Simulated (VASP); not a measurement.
# CaS2 (P1) in VASP: single point with PBE

Aim: the single point of CaS2 with PBE.

Program: VASP 6.6.1. These are calculated values, not measurements. Logs are shortened: lines on timing, memory, paths and dates and some standing lists are left out, and cuts for length are marked.

### Step 1. The cell of the first run

The typed cell holds 6 atoms: a = 4.788 Å, b = 6.056 Å, c = 6.048 Å, α = 104.06°, β = 66.41°, γ = 113.28°.

### Step 2. Single point, PBE

INCAR reads:

```
SYSTEM = CaS2
ALGO = Normal ; EDIFF = 1E-6
ENCUT = 500 ; GGA = PE
GGA_COMPAT = .FALSE. ; ISIF = 2
ISMEAR = -1 ; LASPH = .TRUE.
LCHARG = .FALSE. ; LREAL = .FALSE.
LWAVE = .FALSE. ; NBANDS = 31
NELM = 120 ; PREC = Accurate
SIGMA = 0.0122
```

KPOINTS reads:

```
Automatic mesh
0
Gamma
  4 3 3
  0 0 0.5
```

POSCAR reads:

```
CaS2
1.0
    0.0088410000      4.7875100000     -0.0075050000
    3.7265940000     -2.3934250000      4.1301210000
    3.7199750000      2.4071400000     -4.1163330000
S Ca
4 2
Direct
    0.3257380000      0.3035920000      0.0826900000
    0.3292330000      0.9160200000      0.6952110000
    0.7132410000      0.1566160000      0.3129180000
    0.6368890000      0.6994410000      0.8591660000
    0.8598410000      0.6170560000      0.3581890000
    0.1472150000      0.3617460000      0.5971510000
```

Potentials or basis: VASP PAW PBE potentials, release 64 (S, Ca_sv).

On the command line:

```bash
> cat potpaw_PBE.64/S/POTCAR potpaw_PBE.64/Ca_sv/POTCAR > POTCAR
> mpirun -np 1 vasp_std > vasp.out
```

OUTCAR:

```text
SYSTEM = CaS2
   EDIFF = 1E-6
   ENCUT = 500
   GGA = PE
   ISIF = 2
   ISMEAR = -1
   LASPH = .TRUE.
   LREAL = .FALSE.
   NELM = 120
   PREC = Accurate

 ion  position               nearest neighbor table
   1  0.326  0.304  0.083-   3 2.57   4 2.63   6 2.85
   2  0.329  0.916  0.695-   3 2.64
   3  0.713  0.157  0.313-   5 2.56   1 2.57   2 2.64   6 2.93
   4  0.637  0.699  0.859-   1 2.63   5 2.77
   5  0.860  0.617  0.358-   3 2.56   4 2.77   6 3.01
   6  0.147  0.362  0.597-   1 2.85   3 2.93   5 3.01

  LATTYP: Found a triclinic cell.
 ALAT       =     9.0924747585
 B/A-ratio  =     1.3914191660
 C/A-ratio  =     0.8189843351
 COS(alpha) =     0.0003634548
 COS(beta)  =     0.4107153136
 COS(gamma) =     0.8956488999

  Lattice vectors:

 A1 = (  -3.7288160000,  -7.1946500000,   4.1238380000)
 A2 = (  -0.0022220000,  -9.5880750000,   8.2539590000)
 A3 = (  -7.4465690000,  -0.0137150000,  -0.0137880000)

Analysis of symmetry for initial positions (statically):
=====================================================================
 Subroutine PRICEL returns:
 Original cell was already a primitive cell.

 Routine SETGRP: Setting up the symmetry group for a
 triclinic supercell.

 Subroutine GETGRP returns: Found  1 space group operations
 (whereof  1 operations were pure point group operations)
 out of a pool of  2 trial point group operations.

The static configuration has the point symmetry C_1 .

Analysis of symmetry for dynamics (positions and initial velocities):
=====================================================================
 Subroutine PRICEL returns:
 Original cell was already a primitive cell.

 Routine SETGRP: Setting up the symmetry group for a
 triclinic supercell.

 Subroutine GETGRP returns: Found  1 space group operations
 (whereof  1 operations were pure point group operations)
 out of a pool of  2 trial point group operations.

The dynamic configuration has the point symmetry C_1 .

 Subroutine INISYM returns: Found  1 space group operations
 (whereof  1 operations are pure point group operations),
 and found     1 'primitive' translations

----------------------------------------------------------------------------------------

                                     Primitive cell

  volume of cell :     146.8600

  direct lattice vectors                    reciprocal lattice vectors
     0.008841000  4.787510000 -0.007505000    -0.000610412  0.209068766  0.121707129
     3.726594000 -2.393425000  4.130121000     0.134065869 -0.000057702  0.121123045
     3.719975000  2.407140000 -4.116333000     0.134516047 -0.000439074 -0.121627813

  length of vectors
     4.787524046  6.055896758  6.047870232     0.241914751  0.180677759  0.181350723

  position of ions in fractional coordinates (direct lattice)
     0.325738000  0.303592000  0.082690000
     0.329233000  0.916020000  0.695211000
     0.713241000  0.156616000  0.312918000
     0.636889000  0.699441000  0.859166000
     0.859841000  0.617056000  0.358189000
     0.147215000  0.361746000  0.597151000

  ion indices of the primitive-cell ions
   primitive index   ion index
                 1           1
                 2           2
                 3           3
                 4           4
                 5           5
                 6           6

----------------------------------------------------------------------------------------

 KPOINTS: Automatic mesh

Automatic generation of k-mesh.
 Grid dimensions read from file:
 generate k-points for:    4    3    3

 Generating k-lattice:

  Cartesian coordinates                     Fractional coordinates (reciprocal lattice)
    -0.000152603  0.052267192  0.030426782     0.250000000  0.000000000  0.000000000
     0.044688623 -0.000019234  0.040374348    -0.000000000  0.333333333  0.000000000
     0.044838682 -0.000146358 -0.040542604     0.000000000  0.000000000  0.333333333

  Length of vectors
     0.060478688  0.060225920  0.060450241

  Shift w.r.t. Gamma in fractional coordinates (k-lattice)
     0.000000000  0.000000000  0.500000000

 Subroutine IBZKPT returns following result:
 ===========================================

 Found     19 irreducible k-points:

 Following reciprocal coordinates:
            Coordinates               Weight
  0.000000 -0.000000  0.166667      2.000000
  0.250000  0.000000  0.166667      2.000000
  0.500000  0.000000  0.166667      2.000000
 -0.250000 -0.000000  0.166667      2.000000
 -0.000000  0.333333  0.166667      2.000000
  0.250000  0.333333  0.166667      2.000000
[... 11 lines left out ...]
  0.500000  0.333333  0.500000      2.000000
 -0.250000  0.333333  0.500000      2.000000
   k-points           NKPTS =     19   k-points in BZ     NKDIM =     19   number of bands    NBANDS=     31
   number of dos      NEDOS =    301   number of ions     NIONS =      6
   total plane-waves  NPLWV =  82944
   dimension x,y,z NGX =    36 NGY =   48 NGZ =   48
   dimension x,y,z NGXF=    72 NGYF=   96 NGZF=   96
   ions per type =               4   2
   NGX,Y,Z   is equivalent  to a cutoff of  12.50, 13.18, 13.19 a.u.
   NGXF,Y,Z  is equivalent  to a cutoff of  25.00, 26.35, 26.39 a.u.
 SYSTEM =  CaS2
   PREC   = accura    normal or accurate (medium, high low for compatibility)
   ISTART =      0    job   : 0-new  1-cont  2-samecut
   ICHARG =      2    charge: 1-file 2-atom 10-const
   ISPIN  =      1    spin polarized calculation?
   LNONCOLLINEAR =      F non collinear calculations
   LSORBIT =      F    spin-orbit coupling
   LASPH  =      T    aspherical Exc in radial PAW
   ENCUT  =  500.0 eV  36.75 Ry    6.06 a.u.   8.73 11.04 11.03*2*pi/ulx,y,z
   NELM   =    120;   NELMIN=  2; NELMDL= -5     # of ELM steps
   EDIFF  = 0.1E-05   stopping-criterion for ELM
   LREAL  =      F    real-space projection
   EDIFFG = 0.1E-04   stopping-criterion for IOM
   NSW    =      0    number of steps for IOM
   IBRION =     -1    ionic relax: 0-MD 1-quasi-New 2-CG
   NFREE  =      0    steps in history (QN), initial steepest desc. (CG)
   ISIF   =      2    stress and relaxation
   ISYM   =      2    0-nonsym 1-usesym 2-fastsym
   POTIM  = 0.5000    time-step for ionic-motion
   TEBEG  =    0.0;   TEEND  =   0.0 temperature during run
   PSTRESS=    0.0 pullay stress
   NELECT =      44.0000    total number of electrons
   NUPDOWN=      -1.0000    fix difference up-down
   EMIN   =  10.00;   EMAX   =-10.00  energy-range for DOS
   EFERMI =   0.00;   METHOD = LEGACY
   ISMEAR =    -1;   SIGMA  =   0.01  broadening in eV -4-tet -1-fermi 0-gaus
   EFERMI_NEDOS =   21; number of points for ismear=-14 and -15
   IALGO  =     38    algorithm
   IMIX   =      4    mixing-type and parameters
     AMIX     =   0.40;   BMIX     =  1.00
     AMIX_MAG =   1.60;   BMIX_MAG =  1.00
  volume/ion in A,a.u.               =      24.48       165.18
  Fermi-wavevector in a.u.,A,eV,Ry     =   1.095446  2.070094 16.327032  1.200003
  Thomas-Fermi vector in A             =   2.231770
   LORBIT       =      0    0 simple, 1 ext, 2 COOP (PROOUT), +10 PAW based schemes
   GGA     = PE    functional components
   LHFCALC =     F    Hartree Fock is set to
   AEXX    =    0.0000 exact exchange contribution
   IVDW    =     0    specifies the selected vdW correction
   LEPSILON=     F    determine dielectric tensor
   LRPA    =     F    only Hartree local field effects (RPA)
 non-spin polarized calculation
  energy-cutoff  :      500.00
  volume of cell :      146.86
 maximum number of plane-waves:      3742
 NGX is ok and might be reduce to    36
   NGX = 17   NGY = 23   NGZ = 23

 number of electron      44.0000003 magnetization

 Free energy of the ion-electron system (eV)
  ---------------------------------------------------
  ext. energy  EPLUGINS =         0.00000000
  ---------------------------------------------------
  free energy    TOTEN  =       -23.31033298 eV

  energy without entropy =      -23.30893402  energy(sigma->0) =      -23.30963350

 E-fermi :   3.5917     XC(G=0):  -8.9790

 val. band max:        3.5699641449   @ k =   0.2500  -0.3333   0.1667
 cond. band min:       3.6100840611   @ k =   0.0000   0.0000   0.5000
 fundamental gap:      0.0401199161
 Fermi energy:         3.5916660458

 k-point     1 :       0.0000   -0.0000    0.1667
  band No.  band energies     occupation
      1     -37.7866      2.00000
      2     -37.6156      2.00000
      3     -18.9961      2.00000
      4     -18.8176      2.00000
      5     -18.7524      2.00000
      6     -18.6384      2.00000
[... 23 lines left out ...]
     30       7.4312      0.00000
     31       7.8079      0.00000

 k-point     2 :       0.2500    0.0000    0.1667
  band No.  band energies     occupation
      1     -37.7831      2.00000
      2     -37.6188      2.00000
      3     -19.0092      2.00000
      4     -18.8465      2.00000
      5     -18.7437      2.00000
      6     -18.6206      2.00000
[... 23 lines left out ...]
     30       7.6298      0.00000
     31       7.8717      0.00000

 k-point     3 :       0.5000    0.0000    0.1667
  band No.  band energies     occupation
      1     -37.7794      2.00000
      2     -37.6224      2.00000
      3     -19.0223      2.00000
      4     -18.8709      2.00000
      5     -18.7402      2.00000
      6     -18.6140      2.00000
[... 23 lines left out ...]
     30       7.6331      0.00000
     31       7.8636      0.00000

 k-point     4 :      -0.2500   -0.0000    0.1667
  band No.  band energies     occupation
      1     -37.7830      2.00000
      2     -37.6190      2.00000
      3     -19.0100      2.00000
      4     -18.8459      2.00000
      5     -18.7486      2.00000
      6     -18.6189      2.00000
[... 465 lines left out ...]
     30       7.4829      0.00000
     31       7.6134      0.00000

 k-point    18 :       0.5000    0.3333    0.5000
  band No.  band energies     occupation
      1     -37.7796      2.00000
      2     -37.6222      2.00000
      3     -19.0214      2.00000
      4     -18.8739      2.00000
      5     -18.7387      2.00000
      6     -18.6155      2.00000
[... 23 lines left out ...]
     30       7.4943      0.00000
     31       7.6187      0.00000

 k-point    19 :      -0.2500    0.3333    0.5000
  band No.  band energies     occupation
      1     -37.7830      2.00000
      2     -37.6189      2.00000
      3     -19.0099      2.00000
      4     -18.8480      2.00000
      5     -18.7507      2.00000
      6     -18.6195      2.00000
[... 23 lines left out ...]
     30       7.5948      0.00000
     31       7.7467      0.00000

------------------------ aborting loop because EDIFF is reached ----------------------------------------

  FORCE on cell =-STRESS in cart. coord.  units (eV):
  Direction    XX          YY          ZZ          XY          YZ          ZX
  --------------------------------------------------------------------------------------
  -------------------------------------------------------------------------------------
  Total       -2.2731310     -2.4328356      0.1991224     -0.2938336      1.2792111      0.7901195
  in kB      -24.7988415    -26.5411462      2.1723366     -3.2055926     13.9556203      8.6198495
  external PRESSURE =     -16.3892170 kB  Pullay stress =       0.0000000 kB

 VOLUME and BASIS-vectors are now :
 -----------------------------------------------------------------------------
  energy-cutoff  :      500.00
  volume of cell :      146.86
      direct lattice vectors                 reciprocal lattice vectors
     0.008841000  4.787510000 -0.007505000    -0.000610412  0.209068766  0.121707129
     3.726594000 -2.393425000  4.130121000     0.134065869 -0.000057702  0.121123045
     3.719975000  2.407140000 -4.116333000     0.134516047 -0.000439074 -0.121627813

 POSITION                                       TOTAL-FORCE (eV/Angst)
 -----------------------------------------------------------------------------------
      1.44185      1.03190      0.91105         1.692501     -0.710784      1.044537
      6.00271      1.05725      0.91908        -1.811640     -0.448136      1.113931
      1.75400      3.79304     -0.64658         0.108910      0.970834     -1.648254
      5.80824      3.44319     -0.65262        -0.839690      0.183976     -1.235849
      3.63957      3.50183      1.06764         0.635306      0.306312      2.226282
      3.57077      1.27641     -0.96512         0.214612     -0.302203     -1.500646
 -----------------------------------------------------------------------------------
    total drift:                               -0.000340      0.000162     -0.000007

  FREE ENERGIE OF THE ION-ELECTRON SYSTEM (eV)
  ---------------------------------------------------
  free  energy   TOTEN  =       -23.3103329787 eV

  energy  without entropy=      -23.3089340203  energy(sigma->0) =      -23.30963350
```

Wall time 2.1 min (1 thread of Intel Xeon 8481C, shared host); peak memory 0.29 GiB.

What came out:

```
Free energy            : -23.3103 eV
Pressure               : -1.6 GPa
Largest force          : 2.335 eV/Å
Band gap on the k mesh : 0.04 eV (least direct gap 0.17 eV)
```

Forces in eV/Å, atoms in the order of the input:
```
S    1.693 -0.711  1.045
S   -1.812 -0.448  1.114
S    0.109  0.971 -1.648
S   -0.840  0.184 -1.236
Ca   0.635  0.306  2.226
Ca   0.215 -0.302 -1.501
```

Stress tensor (GPa, compression positive):
```
-2.48 -0.32  0.86
-0.32 -2.65  1.40
 0.86  1.40  0.22
```

Levels at points of the mesh, in eV from the valence-band top:
```tsv
k point	band 18	band 19	band 20	band 21	band 22	band 23	band 24	band 25	band 26	band 27
(0.00, 0.00, 0.50)	-2.96	-1.85	-1.23	-0.72	-0.36	0.04	0.64	2.49	2.66	3.21
(0.50, 0.00, 0.50)	-2.05	-1.95	-1.46	-1.20	-0.70	1.31	1.53	2.59	2.75	3.05
```

Caveat: a shifted mesh leaves out Γ, where band edges can lie; forces of over 1 eV/Å act on the atoms, so gaps and moduli don't describe the material at rest. A k mesh can miss the band edges.
